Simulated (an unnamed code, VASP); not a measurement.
In3Se: VASP beside the unnamed code

```xyz
8
Lattice="2.0080 -3.4779 0.0000 -6.0239 -3.4779 0.0000 0.0000 0.0000 -8.2266" Properties=species:S:1:pos:R:3 pbc="T T T"
In    0.0000    0.0000   -4.1133
In   -2.0080   -3.4779   -4.1133
In   -4.0159   -4.6372   -6.3978
In   -2.0080   -1.1593   -6.3978
In   -4.0159   -2.3186   -1.8289
In    0.0000   -2.3186   -1.8289
Se    0.0000    0.0000    0.0000
Se   -2.0080   -3.4779    0.0000
```

Alike in both runs: task single point; functional PBE; k mesh 6 × 4 × 4; occupations gaussian, width 0.2 eV; no spin polarisation.

|  | VASP | unnamed code |
| --- | --- | --- |
| version | VASP 6.6.1 | unnamed code |
| potentials or method | VASP PAW PBE potentials, release 64 (In_d, Se) | scalar-relativistic, plane waves, PAW |
| plane-wave cutoff (eV) | 520 | 420 |
| valence electrons in the cell | 90 | 110 |

```csv
,VASP,unnamed code,unnamed code less VASP
gap on the k mesh at the Fermi level (eV),none,none,-
pressure (GPa),-0.1,-0.1,+0.01
"traceless stress, the component that is largest in VASP (GPa)",0.24,0.23,-0.012
rms of the force components (eV/Å),0.004,0.005,+0.0012
```

Atom by atom the forces differ by 0.002 eV/Å (rms over components). A gap of «none» marks a metal or a gap that the smearing closes. The functional is the same, so the differences come from potentials, cutoffs and numerics. VASP's potentials hold 90 valence electrons a cell and the unnamed code's 110, so a difference there can come from the potentials and not from the codes.

Run times:

- unnamed code: 14 s of wall time on 1 thread of an AMD EPYC 9R45 (Zen 5), started by `dft run input.yaml --threads 1 --pin off --max-ram 3072MiB --backend cpu --events-out ev --progress --plain --runs-dir out`.

Each time is that of a single run on a host shared with other jobs, which can slow it. A run may also have computed things that aren't shown. The unnamed code was a development build.
